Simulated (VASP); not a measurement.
A run of VASP 6.6.1 is set up as follows.

Contents of INCAR:

```
PREC     = Accurate       # precision mode
ENCUT    = 520            # plane-wave cutoff, eV
EDIFF    = 1E-6           # SCF threshold, eV
ISMEAR   = -1             # smearing method
SIGMA    = 0.05           # smearing width, eV
LREAL    = Auto         
LASPH    = True           # aspherical terms in the spheres
NELM     = 60             # most SCF steps
ALGO     = Normal         # electronic algorithm
ISIF     = 2              # what is computed and relaxed
LWAVE    = False          # write WAVECAR
LCHARG   = False          # write CHGCAR
NBANDS   = 46             # bands
NELECT   = 64.0
```

KPOINTS

```
regular mesh
0
Gamma
  2 2 2
```

File POSCAR:

```
HC16
1.0
    0.0000000000      3.5700000000      3.5700000000
    3.5700000000      0.0000000000      3.5700000000
    3.5700000000      3.5700000000      0.0000000000
C H
16 1
Direct
   -0.0128011204      0.0060784314      0.0050140056
    0.1286554622      0.1335574230      0.1095798319
    0.0083753501     -0.0170868347      0.5016246499
    0.1232633053      0.1167927171      0.6371568627
    0.0043837535      0.5002941176      0.0161484594
    0.1227871148      0.6254481793      0.1271288515
    0.0035434174      0.5093137255      0.4818067227
    0.1154201681      0.6127310924      0.6257002801
    0.5089075630      0.0002521008     -0.0156862745
    0.6407563025      0.1307563025      0.0748739496
    0.5058123249     -0.0265406162      0.5287535014
    0.6320728291      0.1091316527      0.6299439776
    0.4980952381      0.4929411765     -0.0045938375
    0.6339635854      0.6178851541      0.1232072829
    0.5047619048      0.4778711485      0.5057422969
    0.6229411765      0.6201680672      0.6310644258
    0.4299439776      1.0624089636      0.3120728291
```

Potentials or basis: VASP PAW LDA potentials, release 64 (C, H).

Launch:

```console
$ cat potpaw_LDA.64/C/POTCAR potpaw_LDA.64/H/POTCAR > POTCAR
$ mpirun -np 1 vasp_std > vasp.out
```

**Question.** What does it give for the largest force?

**Answer.** 5.345 eV/Å.

Forces in eV/Å, atoms in the order of the input:
```
C   -2.328  1.625  1.965
C    1.472  2.048 -1.741
C    0.400 -0.387  0.765
C   -0.671 -1.627  0.074
C   -3.262 -3.935 -1.566
C   -0.299 -0.181  1.387
C    1.132  2.889 -3.706
C    0.776  2.492  3.047
C   -1.299 -0.322 -3.011
C    2.556  0.588  0.785
C    2.178 -0.347 -1.139
C   -1.458 -1.402  2.260
C    1.306  0.977  2.108
C    0.532  0.354 -1.393
C    1.454 -2.074  1.270
C   -2.792 -0.371 -0.599
H    0.304 -0.329 -0.506
```

Caveat: the k points lie up to 0.76 Å⁻¹ apart; the cell carries a net charge on a neutralising background, which shifts energy and pressure.

Cost: the LDA single point behind this (17 atoms in its input) took 58 s (wall time) on one MPI rank of Intel Xeon Platinum 8559C (Emerald Rapids). The host was shared with other jobs, which can slow a run.
